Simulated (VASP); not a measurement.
# HC8O15 (a cell with a defect) in VASP: single point with PBE

Aim: the single point of HC8O15 (a cell with a defect) with PBE.

Everything below comes from runs of VASP 6.6.1. Logs are shortened: lines on timing, memory, paths and dates and some standing lists are left out, and cuts for length are marked.

### 1 The cell of the first run

The cell holds a defect, 24 atoms: a = 8.136 Å, b = 8.136 Å, c = 8.437 Å, α = 129.21°, β = 129.21°, γ = 71.87°.

### 2 Single point, PBE

INCAR

```
  PREC = Accurate
  ENCUT = 520
  EDIFF = 1E-6
  ISMEAR = -1
  SIGMA = 0.01
  LREAL = Auto
  LASPH = True
  NELM = 100
  ALGO = Normal
  ISIF = 2
  LWAVE = False
  LCHARG = True
  GGA = PE
  LELF = True
  LVHAR = True
  NELECT = 122.0
  NBANDS = 80
```

KPOINTS

```
regular mesh
0
Gamma
  4 4 4
```

POSCAR

```
HC8O15
1.0
    0.0000000000      4.7747562400      6.5871749100
    0.0000000000     -4.7747562400      6.5871749100
    5.2718224600      0.0000000000     -6.5871749100
C H O
8 1 15
Direct
   -0.0142268618     -0.0176624969     -0.0203805540
    0.5061536922      0.5027180571      0.0203805540
    0.5176307061     -0.0213174422      0.5000000000
    0.0025269299      0.4910173036      0.5000000000
    0.4619747744      0.5578164506      0.5000000000
    0.0336861848     -0.0234837531      0.5000000000
   -0.0209828253      0.4875457707     -0.0354151413
    0.5144323161      0.0229609120      0.0354151413
    0.5327069482      0.8363442949      0.5000000000
    0.0547948612      0.3399396842      0.5000000000
    0.0755848327      0.8727222997      0.0467612965
    0.5288235362      0.3259610032     -0.0467612965
    0.4982087621      0.1206076469      0.5000000000
    0.9494836878      0.6423223282      0.5000000000
    0.8946362058      0.0917331051     -0.0889605376
    0.4835967434      0.6806936427      0.0889605376
    0.3505698363      0.4971897615      0.5000000000
    0.8838741506      0.0397385019      0.5000000000
    0.8074694306      0.5125452463     -0.0831749640
    0.3906443946      0.0957202103      0.0831749640
    0.5757651463      0.6191570021      0.5000000000
    0.1841833614      0.9122363050      0.5000000000
    0.1508656537      0.4633811435      0.0132681208
    0.6375975329      0.9501130227     -0.0132681208
```

Potentials or basis: VASP PAW PBE potentials, release 64 (C, H, O).

Launch:

```sh
$ cat potpaw_PBE.64/C/POTCAR potpaw_PBE.64/H/POTCAR potpaw_PBE.64/O/POTCAR > POTCAR
$ mpirun -np 1 vasp_std > vasp.out
```

OUTCAR:

```text
PREC = Accurate
   ENCUT = 520
   EDIFF = 1E-6
   ISMEAR = -1
   LREAL = Auto
   LASPH = True
   NELM = 100
   ISIF = 2
   GGA = PE
   NELECT = 122.0

 ion  position               nearest neighbor table
   1  0.986  0.982  0.980-  11 1.17  15 1.17
   2  0.506  0.503  0.020-  12 1.17  16 1.17
   3  0.518  0.979  0.500-  13 1.12   9 1.13
   4  0.003  0.491  0.500-  10 1.17  14 1.17
   5  0.462  0.558  0.500-  17 1.16  21 1.18
   6  0.034  0.977  0.500-  18 1.17  22 1.17
   7  0.979  0.488  0.965-  23 1.17  19 1.17
   8  0.514  0.023  0.035-  24 1.17  20 1.17
   9  0.533  0.836  0.500-   3 1.13
  10  0.055  0.340  0.500-   4 1.17
  11  0.076  0.873  0.047-   1 1.17
  12  0.529  0.326  0.953-   2 1.17
  13  0.498  0.121  0.500-   3 1.12
  14  0.949  0.642  0.500-   4 1.17
[... 8 lines left out ...]
  23  0.151  0.463  0.013-   7 1.17
  24  0.638  0.950  0.987-   8 1.17

  LATTYP: Found a face centered orthorhombic cell.
 ALAT       =     9.5495124800
 B/A-ratio  =     1.1041029521
 C/A-ratio  =     1.3795834968

  Lattice vectors:

 A1 = (   5.2718224600,   0.0000000000,   6.5871749100)
 A2 = (   0.0000000000,  -4.7747562400,   6.5871749100)
 A3 = (   5.2718224600,  -4.7747562400,   0.0000000000)

Analysis of symmetry for initial positions (statically):
=====================================================================
 Subroutine PRICEL returns:
 Original cell was already a primitive cell.

 Routine SETGRP: Setting up the symmetry group for a
 face centered orthorhombic supercell.

 Subroutine GETGRP returns: Found  2 space group operations
 (whereof  1 operations were pure point group operations)
 out of a pool of  8 trial point group operations.

The static configuration has the point symmetry C_1 .
 The point group associated with its full space group is C_1h.

Analysis of symmetry for dynamics (positions and initial velocities):
=====================================================================
 Subroutine PRICEL returns:
 Original cell was already a primitive cell.

 Routine SETGRP: Setting up the symmetry group for a
 face centered orthorhombic supercell.

 Subroutine GETGRP returns: Found  2 space group operations
 (whereof  1 operations were pure point group operations)
 out of a pool of  8 trial point group operations.

The dynamic configuration has the point symmetry C_1 .
 The point group associated with its full space group is C_1h.

 Subroutine INISYM returns: Found  2 space group operations
 (whereof  1 operations are pure point group operations),
 and found     1 'primitive' translations

----------------------------------------------------------------------------------------

                                     Primitive cell

  volume of cell :     331.6203

  direct lattice vectors                    reciprocal lattice vectors
     0.000000000  4.774756240  6.587174910     0.094843862  0.104717388  0.075905074
     0.000000000 -4.774756240  6.587174910     0.094843862 -0.104717388  0.075905074
     5.271822460  0.000000000 -6.587174910     0.189687723  0.000000000  0.000000000

  length of vectors
     8.135672710  8.135672710  8.437000969     0.160382885  0.160382885  0.189687723

  position of ions in fractional coordinates (direct lattice)
     0.985773138  0.982337503  0.979619446
     0.506153692  0.502718057  0.020380554
     0.517630706  0.978682558  0.500000000
     0.002526930  0.491017304  0.500000000
     0.461974774  0.557816451  0.500000000
     0.033686185  0.976516247  0.500000000
[... 16 lines left out ...]
     0.150865654  0.463381144  0.013268121
     0.637597533  0.950113023  0.986731879

  ion indices of the primitive-cell ions
   primitive index   ion index
                 1           1
                 2           2
                 3           3
                 4           4
                 5           5
                 6           6
[... 16 lines left out ...]
                23          23
                24          24

----------------------------------------------------------------------------------------

 KPOINTS: regular mesh

Automatic generation of k-mesh.
 Grid dimensions read from file:
 generate k-points for:    4    4    4

 Generating k-lattice:

  Cartesian coordinates                     Fractional coordinates (reciprocal lattice)
     0.023710965  0.026179347  0.018976269     0.250000000  0.000000000  0.000000000
     0.023710965 -0.026179347  0.018976269     0.000000000  0.250000000  0.000000000
     0.047421931  0.000000000  0.000000000     0.000000000  0.000000000  0.250000000

  Length of vectors
     0.040095721  0.040095721  0.047421931

  Shift w.r.t. Gamma in fractional coordinates (k-lattice)
     0.000000000  0.000000000  0.000000000

 Subroutine IBZKPT returns following result:
 ===========================================

 Found     24 irreducible k-points:

 Following reciprocal coordinates:
            Coordinates               Weight
  0.000000  0.000000  0.000000      1.000000
  0.250000  0.000000  0.000000      4.000000
 -0.000000 -0.250000  0.000000      4.000000
  0.500000  0.000000  0.000000      2.000000
  0.000000  0.500000  0.000000      2.000000
  0.250000  0.250000  0.000000      4.000000
[... 16 lines left out ...]
 -0.250000  0.250000  0.500000      2.000000
  0.500000  0.500000  0.500000      1.000000
   k-points           NKPTS =     24   k-points in BZ     NKDIM =     24   number of bands    NBANDS=     80
   number of dos      NEDOS =    301   number of ions     NIONS =     24
   total plane-waves  NPLWV = 262144
   dimension x,y,z NGX =    64 NGY =   64 NGZ =   64
   dimension x,y,z NGXF=   128 NGYF=  128 NGZF=  128
   ions per type =               8   1  15
   NGX,Y,Z   is equivalent  to a cutoff of  13.08, 13.08, 12.61 a.u.
   NGXF,Y,Z  is equivalent  to a cutoff of  26.16, 26.16, 25.22 a.u.
 SYSTEM =  unknown system
   PREC   = accura    normal or accurate (medium, high low for compatibility)
   ISTART =      0    job   : 0-new  1-cont  2-samecut
   ICHARG =      2    charge: 1-file 2-atom 10-const
   ISPIN  =      1    spin polarized calculation?
   LNONCOLLINEAR =      F non collinear calculations
   LSORBIT =      F    spin-orbit coupling
   LASPH  =      T    aspherical Exc in radial PAW
   ENCUT  =  520.0 eV  38.22 Ry    6.18 a.u.  15.13 15.13 15.69*2*pi/ulx,y,z
   NELM   =    100;   NELMIN=  2; NELMDL= -5     # of ELM steps
   EDIFF  = 0.1E-05   stopping-criterion for ELM
   LREAL  =      T    real-space projection
   EDIFFG = 0.1E-04   stopping-criterion for IOM
   NSW    =      0    number of steps for IOM
   IBRION =     -1    ionic relax: 0-MD 1-quasi-New 2-CG
   NFREE  =      0    steps in history (QN), initial steepest desc. (CG)
   ISIF   =      2    stress and relaxation
   ISYM   =      2    0-nonsym 1-usesym 2-fastsym
   POTIM  = 0.5000    time-step for ionic-motion
   TEBEG  =    0.0;   TEEND  =   0.0 temperature during run
   PSTRESS=    0.0 pullay stress
   NELECT =     122.0000    total number of electrons
   NUPDOWN=      -1.0000    fix difference up-down
   EMIN   =  10.00;   EMAX   =-10.00  energy-range for DOS
   EFERMI =   0.00;   METHOD = LEGACY
   ISMEAR =    -1;   SIGMA  =   0.01  broadening in eV -4-tet -1-fermi 0-gaus
   EFERMI_NEDOS =   21; number of points for ismear=-14 and -15
   IALGO  =     38    algorithm
   IMIX   =      4    mixing-type and parameters
     AMIX     =   0.40;   BMIX     =  1.00
     AMIX_MAG =   1.60;   BMIX_MAG =  1.00
  volume/ion in A,a.u.               =      13.82        93.25
  Fermi-wavevector in a.u.,A,eV,Ry     =   1.173044  2.216732 18.722062  1.376033
  Thomas-Fermi vector in A             =   2.309463
   LORBIT       =      0    0 simple, 1 ext, 2 COOP (PROOUT), +10 PAW based schemes
   GGA     = PE    functional components
   LHFCALC =     F    Hartree Fock is set to
   AEXX    =    0.0000 exact exchange contribution
   IVDW    =     0    specifies the selected vdW correction
   LEPSILON=     F    determine dielectric tensor
   LRPA    =     F    only Hartree local field effects (RPA)
 non-spin polarized calculation
  energy-cutoff  :      520.00
  volume of cell :      331.62
 maximum number of plane-waves:      8972
 NGX is ok and might be reduce to    64

 number of electron     122.0000006 magnetization

 Free energy of the ion-electron system (eV)
  ---------------------------------------------------
  ext. energy  EPLUGINS =         0.00000000
  ---------------------------------------------------
  free energy    TOTEN  =      -178.61328418 eV

  energy without entropy =     -178.61328418  energy(sigma->0) =     -178.61328418

 E-fermi :  -2.8940     XC(G=0):  -7.9729

 val. band max:       -3.1963036707   @ k =   0.0000   0.0000   0.0000
 cond. band min:       1.2171441848   @ k =   0.0000   0.0000   0.0000
 fundamental gap:      4.4134478555
 Fermi energy:        -2.8940408755

 k-point     1 :       0.0000    0.0000    0.0000
  band No.  band energies     occupation
      1     -26.2279      2.00000
      2     -24.1484      2.00000
      3     -23.8361      2.00000
      4     -23.7871      2.00000
      5     -23.6643      2.00000
      6     -23.6209      2.00000
[... 65 lines left out ...]
     72       5.0504      0.00000
     73       5.2252      0.00000

 k-point     2 :       0.2500    0.0000    0.0000
  band No.  band energies     occupation
      1     -26.2277      2.00000
      2     -24.1452      2.00000
      3     -23.8292      2.00000
      4     -23.7917      2.00000
      5     -23.6652      2.00000
      6     -23.6218      2.00000
[... 65 lines left out ...]
     72       4.9991      0.00000
     73       5.1819      0.00000

 k-point     3 :      -0.0000   -0.2500    0.0000
  band No.  band energies     occupation
      1     -26.2277      2.00000
      2     -24.1462      2.00000
      3     -23.8273      2.00000
      4     -23.7917      2.00000
      5     -23.6607      2.00000
      6     -23.6264      2.00000
[... 1585 lines left out ...]
     72       4.9878      0.00000
     73       5.1149      0.00000

 k-point    24 :       0.5000    0.5000    0.5000
  band No.  band energies     occupation
      1     -26.2279      2.00000
      2     -24.1448      2.00000
      3     -23.8301      2.00000
      4     -23.7876      2.00000
      5     -23.6703      2.00000
      6     -23.6260      2.00000
[... 65 lines left out ...]
     72       4.9133      0.00000
     73       5.0484      0.00000
 [bands above 73 left out]

------------------------ aborting loop because EDIFF is reached ----------------------------------------

  FORCE on cell =-STRESS in cart. coord.  units (eV):
  Direction    XX          YY          ZZ          XY          YZ          ZX
  --------------------------------------------------------------------------------------
  -------------------------------------------------------------------------------------
  Total       -1.5872778      4.4520328      1.3334021      0.0000000     -0.4023327      0.0000000
  in kB       -7.6687105     21.5093735      6.4421456      0.0000000     -1.9438140      0.0000000
  external PRESSURE =       6.7609362 kB  Pullay stress =       0.0000000 kB

 VOLUME and BASIS-vectors are now :
 -----------------------------------------------------------------------------
  energy-cutoff  :      520.00
  volume of cell :      331.62
      direct lattice vectors                 reciprocal lattice vectors
     0.000000000  4.774756240  6.587174910     0.094843862  0.104717388  0.075905074
     0.000000000 -4.774756240  6.587174910     0.094843862 -0.104717388  0.075905074
     5.271822460  0.000000000 -6.587174910     0.189687723  0.000000000  0.000000000

 POSITION                                       TOTAL-FORCE (eV/Angst)
 -----------------------------------------------------------------------------------
      5.16438      0.01640      6.51136        -0.007079     -0.032986      0.022222
      0.10744      0.01640      6.51136         0.007079     -0.032986      0.022222
      2.63591     -2.20141      6.56289         0.000000      0.789502     -0.799447
      2.63591     -2.33242     -0.04253         0.000000     -0.013055      0.014262
      2.63591     -0.45762      3.42396         0.000000      0.043753      0.149397
      2.63591     -4.50178      3.36079         0.000000      0.032306      0.027878
[... 16 lines left out ...]
      0.06995     -1.49219      3.95875         0.140183      0.509972      0.352765
      5.20188     -1.49219      3.95875        -0.140183      0.509972      0.352765
 -----------------------------------------------------------------------------------
    total drift:                               -0.000000     -0.022604     -0.002733

  FREE ENERGIE OF THE ION-ELECTRON SYSTEM (eV)
  ---------------------------------------------------
  free  energy   TOTEN  =      -178.6132841751 eV

  energy  without entropy=     -178.6132841751  energy(sigma->0) =     -178.61328418
```

Run time: 24 min. Hardware: 1 thread of Intel Xeon Platinum 8259CL at 2.50GHz (Skylake/Cascade Lake), shared host; peak memory 0.77 GiB.

What came out:

| Quantity | Value |
| --- | --- |
| Free energy | -178.6133 eV |
| Largest force | 1.124 eV/Å |

Forces on the atoms (eV/Å):
```
C   -0.007 -0.033  0.022
C    0.007 -0.033  0.022
C    0.000  0.790 -0.799
C    0.000 -0.013  0.014
C    0.000  0.044  0.149
C    0.000  0.032  0.028
C   -0.005 -0.008 -0.008
C    0.005 -0.008 -0.008
H    0.000 -0.017  0.019
O    0.000  0.523 -0.354
O    0.193  0.526 -0.314
O   -0.193  0.526 -0.314
O    0.000 -0.760  0.788
O    0.000 -0.510  0.340
O   -0.193 -0.497  0.293
O    0.193 -0.497  0.293
O    0.000 -0.152 -0.687
O    0.000 -0.565 -0.318
O   -0.134 -0.502 -0.344
O    0.134 -0.502 -0.344
O    0.000  0.101  0.530
O    0.000  0.533  0.289
O    0.140  0.510  0.353
O   -0.140  0.510  0.353
```

Caveat: the cell carries a net charge on a neutralising background, which shifts energy and pressure; the cell is charged against a uniform background, so pressure and absolute levels hang on convention.
